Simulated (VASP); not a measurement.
# Li (Fm-3m) in VASP: relaxation of cell and atoms with r2SCAN

Aim: the relaxation of cell and atoms of Li with r2SCAN.

All numbers are computed with VASP 6.6.1; they aren't measurements. Logs are shortened: lines on timing, memory, paths and dates and some standing lists are left out, and cuts for length are marked.

**1. The cell of the first run**

It takes space group Fm-3m (No. 225, cubic). Conventional cell: a = 4.374 Å, b = 4.374 Å, c = 4.374 Å, α = 90.00°, β = 90.00°, γ = 90.00°. Li (site symmetry m-3m) has 12 Li at 3.09 Å within 4.1 Å.

This isn't the form of Li at room conditions, which is bcc.

**2. Relaxation of cell and atoms, r2SCAN**

File POSCAR:

```
Li
1.0
    0.0000000000      2.1871720200      2.1871720200
    2.1871720200      0.0000000000      2.1871720200
    2.1871720200      2.1871720200      0.0000000000
Li
1
Direct
    0.0000000000      0.0000000000      0.0000000000
```

File INCAR.step1:

```
PREC = Accurate
ENCUT = 830
ISMEAR = 0
SIGMA = 0.1
LREAL = F
LASPH = T
NELM = 120
GGA = PE
ALGO = Normal
EDIFF = 1E-5
LWAVE = T
LCHARG = F
GGA_COMPAT = F
IBRION = 2
ISIF = 3
EDIFFG = -0.005
NELMIN = 4
NSW = 100
```

File INCAR.step2:

```
PREC = Accurate
ENCUT = 830
EDIFF = 1E-7
ISMEAR = 0
SIGMA = 0.1
LREAL = F
LASPH = T
NELM = 120
ALGO = Normal
ISIF = 3
LWAVE = F
LCHARG = F
METAGGA = R2SCAN
LMIXTAU = T
IBRION = 2
NSW = 60
EDIFFG = -0.02
ISTART = 1
GGA_COMPAT = F
NELMIN = 4
```

File KPOINTS:

```
regular mesh
0
Gamma
  7 7 7
```

Potentials or basis: VASP PAW PBE potentials, release 64 (Li_sv).

Started as:

```console
$ cat potpaw_PBE.64/Li_sv/POTCAR > POTCAR
$ cp INCAR.step1 INCAR
$ mpirun -np 1 vasp_std > vasp.out
$ cp INCAR.step2 INCAR
$ mpirun -np 1 vasp_std > vasp.out
```

OUTCAR:

```text
PREC = Accurate
   ENCUT = 830
   EDIFF = 1E-7
   ISMEAR = 0
   LREAL = F
   LASPH = T
   NELM = 120
   ISIF = 3
   METAGGA = R2SCAN
   IBRION = 2
   NSW = 60
   EDIFFG = -0.02
   ISTART = 1
   NELMIN = 4

 ion  position               nearest neighbor table
   1  0.000  0.000  0.000-

  LATTYP: Found a face centered cubic cell.
 ALAT       =     4.3743440400

  Lattice vectors:

 A1 = (   0.0000000000,   2.1871720200,   2.1871720200)
 A2 = (   2.1871720200,   0.0000000000,   2.1871720200)
 A3 = (   2.1871720200,   2.1871720200,   0.0000000000)

Analysis of symmetry for initial positions (statically):
=====================================================================
 Subroutine PRICEL returns:
 Original cell was already a primitive cell.

 Routine SETGRP: Setting up the symmetry group for a
 face centered cubic supercell.

 Subroutine GETGRP returns: Found 48 space group operations
 (whereof 48 operations were pure point group operations)
 out of a pool of 48 trial point group operations.

The static configuration has the point symmetry O_h .

Analysis of symmetry for dynamics (positions and initial velocities):
=====================================================================
 Subroutine PRICEL returns:
 Original cell was already a primitive cell.

 Routine SETGRP: Setting up the symmetry group for a
 face centered cubic supercell.

 Subroutine GETGRP returns: Found 48 space group operations
 (whereof 48 operations were pure point group operations)
 out of a pool of 48 trial point group operations.

The dynamic configuration has the point symmetry O_h .

 Subroutine INISYM returns: Found 48 space group operations
 (whereof 48 operations are pure point group operations),
 and found     1 'primitive' translations

----------------------------------------------------------------------------------------

                                     Primitive cell

  volume of cell :      20.9256

  direct lattice vectors                    reciprocal lattice vectors
     0.000000000  2.187172020  2.187172020    -0.228605704  0.228605704  0.228605704
     2.187172020  0.000000000  2.187172020     0.228605704 -0.228605704  0.228605704
     2.187172020  2.187172020  0.000000000     0.228605704  0.228605704 -0.228605704

  length of vectors
[... 61 lines left out ...]
   dimension x,y,z NGXF=    60 NGYF=   60 NGZF=   60
   ions per type =               1
   NGX,Y,Z   is equivalent  to a cutoff of  16.12, 16.12, 16.12 a.u.
   NGXF,Y,Z  is equivalent  to a cutoff of  32.25, 32.25, 32.25 a.u.
 SYSTEM =  unknown system
   PREC   = accura    normal or accurate (medium, high low for compatibility)
   ISTART =      1    job   : 0-new  1-cont  2-samecut
   ICHARG =      0    charge: 1-file 2-atom 10-const
   ISPIN  =      1    spin polarized calculation?
   LNONCOLLINEAR =      F non collinear calculations
   LSORBIT =      F    spin-orbit coupling
   LASPH  =      T    aspherical Exc in radial PAW
   ENCUT  =  830.0 eV  61.00 Ry    7.81 a.u.   7.27  7.27  7.27*2*pi/ulx,y,z
   NELM   =    120;   NELMIN=  4; NELMDL=  0     # of ELM steps
   EDIFF  = 0.1E-06   stopping-criterion for ELM
   LREAL  =      F    real-space projection
   EDIFFG = -.2E-01   stopping-criterion for IOM
   NSW    =     60    number of steps for IOM
   IBRION =      2    ionic relax: 0-MD 1-quasi-New 2-CG
   NFREE  =      1    steps in history (QN), initial steepest desc. (CG)
   ISIF   =      3    stress and relaxation
   ISYM   =      2    0-nonsym 1-usesym 2-fastsym
   POTIM  = 0.5000    time-step for ionic-motion
   TEBEG  =    0.0;   TEEND  =   0.0 temperature during run
   PSTRESS=    0.0 pullay stress
   NELECT =       3.0000    total number of electrons
   NUPDOWN=      -1.0000    fix difference up-down
   EMIN   =  10.00;   EMAX   =-10.00  energy-range for DOS
   EFERMI =   0.00;   METHOD = LEGACY
   ISMEAR =     0;   SIGMA  =   0.10  broadening in eV -4-tet -1-fermi 0-gaus
   EFERMI_NEDOS =   21; number of points for ismear=-14 and -15
   IALGO  =     38    algorithm
   IMIX   =      4    mixing-type and parameters
     AMIX     =   0.40;   BMIX     =  1.00
     AMIX_MAG =   1.60;   BMIX_MAG =  1.00
  volume/ion in A,a.u.               =      20.93       141.21
  Fermi-wavevector in a.u.,A,eV,Ry     =   0.856819  1.619153  9.988560  0.734138
  Thomas-Fermi vector in A             =   1.973778
   LORBIT       =      0    0 simple, 1 ext, 2 COOP (PROOUT), +10 PAW based schemes
   METAGGA = R2SCAN    functional components
   LHFCALC =     F    Hartree Fock is set to
   AEXX    =    0.0000 exact exchange contribution
   IVDW    =     0    specifies the selected vdW correction
   LEPSILON=     F    determine dielectric tensor
   LRPA    =     F    only Hartree local field effects (RPA)
 conjugate gradient relaxation of ions
 non-spin polarized calculation
 Gauss-broadening in eV      SIGMA  =   0.10
  energy-cutoff  :      830.00
  volume of cell :       20.93
 maximum number of plane-waves:      1154
 NGX is ok and might be reduce to    30

--------------------------------------- Ionic step        1  -------------------------------------------

 number of electron       2.9999999 magnetization

 Free energy of the ion-electron system (eV)
  ---------------------------------------------------
  ext. energy  EPLUGINS =         0.00000000
  ---------------------------------------------------
  free energy    TOTEN  =        -2.40281320 eV

  energy without entropy =       -2.40083334  energy(sigma->0) =       -2.40182327

------------------------ aborting loop because EDIFF is reached ----------------------------------------

  FORCE on cell =-STRESS in cart. coord.  units (eV):
  Direction    XX          YY          ZZ          XY          YZ          ZX
  --------------------------------------------------------------------------------------
  -------------------------------------------------------------------------------------
  Total       -0.0233612     -0.0233612     -0.0233612      0.0000000      0.0000000      0.0000000
  in kB       -1.7886596     -1.7886596     -1.7886596      0.0000000      0.0000000      0.0000000
  external PRESSURE =      -1.7886596 kB  Pullay stress =       0.0000000 kB
[... 92 lines left out ...]
--------------------------------------- Ionic step        4  -------------------------------------------

 number of electron       2.9999999 magnetization

 Free energy of the ion-electron system (eV)
  ---------------------------------------------------
  ext. energy  EPLUGINS =         0.00000000
  ---------------------------------------------------
  free energy    TOTEN  =        -2.40250033 eV

  energy without entropy =       -2.40052235  energy(sigma->0) =       -2.40151134

 E-fermi :   0.9095     XC(G=0):  -7.4504

 val. band max:        0.3628191373   @ k =   0.4286   0.2857   0.0000
 cond. band min:       1.0116313814   @ k =  -0.4286   0.1429   0.0000
 fundamental gap:      0.6488122441
 Fermi energy:         0.9095342581

 k-point     1 :       0.0000    0.0000    0.0000
  band No.  band energies     occupation
      1     -47.4008      2.00000
      2      -3.2554      2.00000
      3      16.6250      0.00000
      4      16.6250      0.00000
      5      16.6250      0.00000
[... 178 lines left out ...]
  FREE ENERGIE OF THE ION-ELECTRON SYSTEM (eV)
  ---------------------------------------------------
  free  energy   TOTEN  =        -2.4025003343 eV

  energy  without entropy=       -2.4005223474  energy(sigma->0) =       -2.40151134

 reached required accuracy - stopping structural energy minimisation
```

OUTCAR.step1:

```text
PREC = Accurate
   ENCUT = 830
   ISMEAR = 0
   LREAL = F
   LASPH = T
   NELM = 120
   GGA = PE
   EDIFF = 1E-5
   IBRION = 2
   ISIF = 3
   EDIFFG = -0.005
   NELMIN = 4
[... 265 lines left out ...]
 val. band max:        0.3882103914   @ k =   0.4286   0.2857   0.0000
 cond. band min:       0.9820592471   @ k =  -0.4286   0.1429   0.0000
 fundamental gap:      0.5938488557
 Fermi energy:         0.8820367839

 k-point     1 :       0.0000    0.0000    0.0000
  band No.  band energies     occupation
      1     -45.8690      2.00000
      2      -2.9404      2.00000
      3      15.0529      0.00000
      4      15.0530      0.00000
      5      15.0530      0.00000
[... 178 lines left out ...]
  FREE ENERGIE OF THE ION-ELECTRON SYSTEM (eV)
  ---------------------------------------------------
  free  energy   TOTEN  =        -1.9236629692 eV

  energy  without entropy=       -1.9216919231  energy(sigma->0) =       -1.92267745

 reached required accuracy - stopping structural energy minimisation
```

Run time: 1.9 min. Hardware: 1 thread of Intel Xeon 8481C, shared host; peak memory 0.16 GiB.

What came out:

| Property | Result |
| --- | --- |
| Free energy | -2.4025 eV |
| Relaxed volume | 20.23 Å³/atom |
| Relaxed cell | a = 3.058 Å, b = 3.058 Å, c = 3.058 Å, α = 60.00°, β = 60.00°, γ = 60.00° |
| Space group after relaxing (to 0.1 Å) | Fm-3m (No. 225) |
| Ionic steps | 4 |
| Pressure after relaxing | 0.1 GPa |
| Band gap on the k mesh | zero (an odd number of electrons rules out a gap without spin polarisation) |

The path:
```csv
step,energy change (eV),largest force (eV/Å),pressure (GPa),volume (Å³)
1,0.0000,0.0000,-0.18,20.93
2,0.0000,0.0000,-0.17,20.85
3,0.0000,0.0000,-0.16,20.64
4,0.0003,0.0000,0.14,20.23
```

Final structure:
```yaml
crystal:
  lattice:
    - [0.00000, 2.16252, 2.16252]
    - [2.16252, 0.00000, 2.16252]
    - [2.16252, 2.16252, 0.00000]
  atoms:
    - { symbol: Li, position: [0.00000, 0.00000, 0.00000] }
```

Levels at points of the mesh, in eV from the Fermi level:
| k point | band 1 | band 2 | band 3 | band 4 | band 5 |
| --- | --- | --- | --- | --- | --- |
| (0.00, 0.00, 0.00) | -48.31 | -4.16 | 15.72 | 15.72 | 15.72 |

Caveat: the PAW data sets were made with another functional, which shifts forces and pressure a little.

The gap in the log of VASP goes by the Fermi energy; the results here count the filled bands.